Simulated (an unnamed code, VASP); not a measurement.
GeS3: VASP beside the unnamed code

```xyz
4
Lattice="4.2916 0.0000 0.0000 0.0000 4.2916 0.0000 0.0000 0.0000 4.2916" Properties=species:S:1:pos:R:3 pbc="T T T"
Ge    0.0000    0.0000    0.0000
S     0.0000    2.1458    2.1458
S     2.1458    0.0000    2.1458
S     2.1458    2.1458    0.0000
```

Alike in both runs: task single point; functional PBE; k mesh 4 × 4 × 4; occupations gaussian, width 0.1 eV; no spin polarisation.

```csv
,VASP,unnamed code
version,VASP 6.6.1,unnamed code
potentials or method,"VASP PAW PBE potentials, release 64 (Ge_d, S)","scalar-relativistic, plane waves, PAW"
plane-wave cutoff (eV),520,420
valence electrons in the cell,32,32
```

|  | VASP | unnamed code | unnamed code less VASP |
| --- | --- | --- | --- |
| gap on the k mesh at the Fermi level (eV) | none | none | - |
| pressure (GPa) | -5.4 | -5.4 | +0.05 |

A gap of «none» marks a metal or a gap that the smearing closes. With one functional, cell and mesh, what is left measures potentials, basis and numerics.

The k mesh is coarse, so the values compare programs but aren't converged.

Run times:

- unnamed code: 1.1 s of wall time on 1 thread of an Intel Xeon 6975P-C (Granite Rapids), started by `dft run input.yaml --threads 1 --pin off --max-ram 2560MiB --backend cpu --events-out ev --progress --plain --runs-dir out`.

Each time is that of a single run on a host shared with other jobs, which can slow it. A time includes anything else that the run computed. The unnamed code was a development build. These times show the scale of the cost.
